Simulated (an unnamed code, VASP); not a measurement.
**Two plane-wave programs on AlNi**

```
CELL_PARAMETERS angstrom
2.86217 0.00000 0.00000
0.00000 2.86217 0.00000
0.00000 0.00000 5.72433
ATOMIC_POSITIONS crystal
Al 0.98647 0.03720 0.49735
Al 0.01353 0.96280 0.00265
Ni 0.47528 0.54206 0.26247
Ni 0.52472 0.45794 0.73753
```

Alike in both runs: task single point; functional PBEsol; k mesh 12 × 12 × 6; occupations gaussian, width 0.15 eV; no spin polarisation.

|  | VASP | unnamed code |
| --- | --- | --- |
| version | VASP 6.6.1 | unnamed code |
| potentials or method | VASP PAW PBE potentials, release 64 (Al, Ni) | scalar-relativistic, plane waves, PAW |
| plane-wave cutoff (eV) | 520 | 420 |
| valence electrons in the cell | 26 | 42 |

|  | VASP | unnamed code | unnamed code less VASP |
| --- | --- | --- | --- |
| gap on the k mesh at the Fermi level (eV) | none | none | - |
| pressure (GPa) | 3.0 | 3.0 | -0.04 |
| traceless stress, the component that is largest in VASP (GPa) | -1.83 | -1.82 | +0.011 |
| rms of the force components (eV/Å) | 0.632 | 0.629 | -0.0023 |

VASP's potentials were made for PBE, not for PBEsol. Atom by atom the forces differ by 0.003 eV/Å (rms over components). A gap of «none» marks a metal or a gap that the smearing closes. The functional is the same, so the differences come from potentials, cutoffs and numerics. VASP's potentials hold 26 valence electrons a cell and the unnamed code's 42, so a difference there can come from the potentials and not from the codes.

Run times:

- unnamed code: 60 s of wall time on 1 thread of an Intel Xeon Platinum 8259CL (Skylake/Cascade Lake), started by `dft run input.yaml --threads 1 --pin off --max-ram 2560MiB --backend cpu --events-out ev --progress --plain --runs-dir out`.

Each time is that of a single run on a host shared with other jobs, which can slow it. A time includes anything else that the run computed. The unnamed code was a development build. These times show the scale of the cost.
